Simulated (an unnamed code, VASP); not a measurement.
**SiC: VASP beside the unnamed code**

The input POSCAR:

```
SiC
1.0
   -0.0643614469      2.1780523476      2.1780523476
    2.1780523476     -0.0643614469      2.1780523476
    2.1136909008      2.1136909008      0.0000000000
Si C
1 1
Direct
   -0.0026324201     -0.0026324201      0.0026324201
    0.2526324201      0.2526324201      0.2473675799
```

The input INCAR.step1:

```
SYSTEM = SiC
ALGO = Normal ; EDIFF = 1E-5
ENCUT = 520 ; GGA = PE
ISIF = 2 ; ISMEAR = 0
LASPH = .True. ; LREAL = .False.
LWAVE = .True. ; NBANDS = 11
NELM = 80 ; PREC = Accurate
SIGMA = 0.01
```

Contents of INCAR.step2:

```
SYSTEM = SiC
ALGO = Normal ; EDIFF = 1E-6
ENCUT = 520 ; GGA = PE
HFSCREEN = 0.2079 ; ISIF = 2
ISMEAR = 0 ; ISTART = 1
LASPH = .True. ; LCHARG = .True.
LELF = .True. ; LHFCALC = .True.
LREAL = .False. ; LVHAR = .True.
LWAVE = .False. ; NBANDS = 11
NELM = 80 ; PREC = Accurate
PRECFOCK = Normal ; SIGMA = 0.01
```

File KPOINTS:

```
k-points
0
Gamma
  8 8 8
  0 0 0
```

Input for the unnamed code:

```yaml
crystal:
  lattice:
    - [-0.0643614469, 2.1780523476, 2.1780523476]
    - [2.1780523476, -0.0643614469, 2.1780523476]
    - [2.1136909008, 2.1136909008, 0.0]
  atoms:
    - { symbol: Si, position: [-0.0026324201, -0.0026324201, 0.0026324201] }
    - { symbol: C, position: [0.2526324201, 0.2526324201, 0.2473675799] }
kpoints:
  mp_grid: { grid: [8, 8, 8] }
  band_path:
    path:
      - [0.0, 0.0, 0.0]
      - [-0.5, -0.5, 0.0]
      - [-0.375, -0.375, 0.25]
      - [-0.375, 0.0, 0.375]
      - [0.0, 0.0, 0.5]
      - [-0.5, -0.25, 0.25]
    npoints: 1
hamiltonian:
  xc: hse06
scf:
  occupations: { method: fixed }
  n_extra_bands: 4
output:
  forces: true
  stress: true
  eigenvalues: true
```

Change from the starting cell: shear_xy strain -5.9%.

Alike in both runs: task single point; functional HSE06; k mesh 8 × 8 × 8; no spin polarisation.

|  | VASP | unnamed code |
| --- | --- | --- |
| version | VASP 6.6.1 | unnamed code |
| potentials or method | VASP PAW PBE potentials, release 64 (Si, C) | plane waves, PAW |
| plane-wave cutoff (eV) | 520 | 420 |
| occupations | gaussian, width 0.01 eV | fixed |
| valence electrons in the cell | 8 | 8 |

```csv
,VASP,unnamed code,unnamed code less VASP
gap on the k mesh at the Fermi level (eV),1.77,1.76,-0.001
pressure (GPa),-1.0,-0.6,+0.39
"traceless stress, the component that is largest in VASP (GPa)",15.43,15.37,-0.061
rms of the force components (eV/Å),0.009,0.012,+0.0029
```

Atom by atom the forces differ by 0.003 eV/Å (rms over components). The unnamed code's warnings: stress exchange threshold loose, stress scf threshold loose.
